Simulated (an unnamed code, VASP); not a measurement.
Ir in VASP and in the unnamed code

The input INCAR:

```
ALGO = Fast ; EDIFF = 1E-6
ENCUT = 520 ; GGA = PS
ISIF = 2 ; ISMEAR = 0
LASPH = True ; LCHARG = False
LREAL = False ; LWAVE = False
NBANDS = 10 ; NELM = 80
PREC = Accurate ; SIGMA = 0.15
```

Contents of KPOINTS:

```
k-points
0
Gamma
  22 22 22
```

Contents of POSCAR:

```
Ir
1.0
    0.0000000000      1.8909045000      1.9197000000
    1.8909045000      0.0000000000      1.9197000000
    1.8909045000      1.8909045000      0.0000000000
Ir
1
Direct
    0.0000000000      0.0000000000      0.0000000000
```

Input for the unnamed code:

```yaml
crystal:
  lattice:
    - [0.0, 1.8909045, 1.9197]
    - [1.8909045, 0.0, 1.9197]
    - [1.8909045, 1.8909045, 0.0]
  atoms:
    - { symbol: Ir, position: [0.0, 0.0, 0.0] }
basis:
  ecutwfc: 420
kpoints:
  mp_grid: { grid: [22, 22, 22] }
hamiltonian:
  xc: pbesol
scf:
  occupations: { method: gaussian, width: 0.15 }
output:
  forces: true
  stress: true
  eigenvalues: true
```

Change from the starting cell: strain -0.015 along x and y, +0.000 along z, atoms carried along.

Alike in both runs: task single point; functional PBEsol; k mesh 22 × 22 × 22; occupations gaussian, width 0.15 eV; no spin polarisation.

|  | VASP | unnamed code |
| --- | --- | --- |
| version | VASP 6.6.1 | unnamed code |
| potentials or method | VASP PAW PBE potentials, release 64 (Ir) | scalar-relativistic, plane waves, PAW |
| plane-wave cutoff (eV) | 520 | 420 |
| valence electrons in the cell | 9 | 17 |

|  | VASP | unnamed code | unnamed code less VASP |
| --- | --- | --- | --- |
| gap on the k mesh at the Fermi level (eV) | none | none | - |
| pressure (GPa) | 10.6 | 9.7 | -0.93 |
| traceless stress, the component that is largest in VASP (GPa) | -4.17 | -4.17 | -0.007 |

VASP's potentials were made for PBE, not for PBEsol. A gap of «none» marks a metal or a gap that the smearing closes. The functional is the same, so the differences come from potentials, cutoffs and numerics. VASP's potentials hold 9 valence electrons a cell and the unnamed code's 17, so a difference there can come from the potentials and not from the codes.

Neither program's run includes spin-orbit coupling.

How long it took:

- unnamed code: 7.9 s of wall time on 1 thread of an Intel Xeon Platinum 8259CL (Skylake/Cascade Lake), started by `dft run input.yaml --threads 1 --pin off --max-ram 2560MiB --backend cpu --events-out ev --progress --plain --runs-dir out`.

Each run was timed once on a shared host, so it is rough. A run may also have computed things that aren't shown. The unnamed code was a development build. These times show the scale of the cost.
